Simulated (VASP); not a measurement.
## SrCl2: single point with r2SCAN

Crystal: SrCl2.

```
Sr Cl
1.0
     0.00000    3.43008    3.43008
     3.43008    0.00000    3.43008
     3.43008    3.43008    0.00000
Sr Cl
1 2
Direct
  0.00000 0.00000 0.00000
  0.25000 0.25000 0.25000
  0.75000 0.75000 0.75000
```

- Program: VASP 6.6.1
- Task: single point
- Functional: r2SCAN
- Potentials or basis: VASP PAW PBE potentials, release 64 (Sr_sv, Cl)
- Cutoff: 550 eV
- k mesh: 7 × 7 × 7
- Occupations: gaussian, width 0.0433 eV
- Spin: no spin polarisation

The pressure is 2.6 GPa and the band gap on the k mesh is 6.07 eV (least direct gap 6.18 eV).

Levels at points of the mesh, in eV from the valence-band top:
| k point | band 8 | band 9 | band 10 | band 11 | band 12 | band 13 | band 14 | band 15 | band 16 | band 17 |
| --- | --- | --- | --- | --- | --- | --- | --- | --- | --- | --- |
| (0.00, 0.00, 0.00) | -2.30 | -2.30 | -0.33 | -0.33 | -0.33 | 6.20 | 6.70 | 6.70 | 9.75 | 9.75 |

It took 2.6 min on 1 thread of Intel(R) Xeon(R) Processor (Emerald Rapids), on a shared host, peak memory 0.26 GiB.

Caveat: the PAW data sets were made with another functional, which shifts forces and pressure a little; an odd mesh through Γ misses points on the zone boundary, where band edges can lie.
